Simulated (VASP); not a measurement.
Here is a VASP 6.6.1 calculation.

POSCAR

```
Sr2MnF5
1.0
    0.0000000000      5.6923550000      0.0000000000
    5.7613810000     -2.8461770000      0.0000000000
    3.2187460000      0.0000000000     -7.8912280000
F Sr Mn
10 4 2
Direct
    0.2098000000      0.0000000000      0.7500000000
    0.7902000000      0.0000000000      0.2500000000
    0.0256000000      0.3544000000      0.8544000000
    0.6712000000      0.6456000000      0.6456000000
    0.9744000000      0.6456000000      0.1456000000
    0.3288000000      0.3544000000      0.3544000000
    0.3941000000      0.1732000000      0.0442000000
    0.2209000000      0.8268000000      0.4558000000
    0.6059000000      0.8268000000      0.9558000000
    0.7791000000      0.1732000000      0.5442000000
    0.6477000000      0.2770000000      0.7507000000
    0.3707000000      0.7230000000      0.7493000000
    0.3523000000      0.7230000000      0.2493000000
    0.6293000000      0.2770000000      0.2507000000
    0.0000000000      0.0000000000      0.0000000000
    0.0000000000      0.0000000000      0.5000000000
```

INCAR.step1

```
ALGO = Normal ; EDIFF = 1E-5
ENCUT = 660 ; GGA = PE
GGA_COMPAT = False ; ISMEAR = -1
KPAR = 4 ; LASPH = True
LCHARG = False ; LREAL = False
LWAVE = True ; NBANDS = 82
NELM = 120 ; PREC = Accurate
SIGMA = 0.1
```

File INCAR.step2:

```
ALGO = Normal ; EDIFF = 1E-6
ENCUT = 660 ; GGA_COMPAT = False
ISIF = 2 ; ISMEAR = -1
ISTART = 1 ; KPAR = 4
LASPH = True ; LCHARG = False
LMIXTAU = True ; LREAL = False
LWAVE = False ; METAGGA = R2SCAN
NBANDS = 82 ; NELM = 120
PREC = Accurate ; SIGMA = 0.1
```

The input KPOINTS:

```
k-points
0
Gamma
  5 5 4
```

Potentials or basis: VASP PAW PBE potentials, release 64 (F, Sr_sv, Mn_pv).

The run is started by

```console
$ cat potpaw_PBE.64/F/POTCAR potpaw_PBE.64/Sr_sv/POTCAR potpaw_PBE.64/Mn_pv/POTCAR > POTCAR
$ cp INCAR.step1 INCAR
$ mpirun -np 4 vasp_std > vasp.out
$ cp INCAR.step2 INCAR
$ mpirun -np 4 vasp_std > vasp.out
```

Question: Estimate the pressure.

Answer: 5.7 GPa.

Question: What does it give for the largest force?

Answer: 1.297 eV/Å.

Stress tensor (GPa, compression positive):
```
12.22  0.00  0.09
 0.00  5.83  0.00
 0.09  0.00 -1.07
```

Caveat: the PAW data sets were made with another functional, which shifts forces and pressure a little; the run has no spin polarisation; semilocal functionals often make such compounds metallic where correlation or magnetic order opens a gap, which also shifts bond lengths. Spin polarisation is off, so any magnetic state and its effect on volume and gap are missing.

The r2SCAN single point behind this (16 atoms in its input) needed 12 min of wall time on 4 MPI ranks of Intel Xeon Platinum 8488C (Sapphire Rapids). The host was shared, so the time is rough.
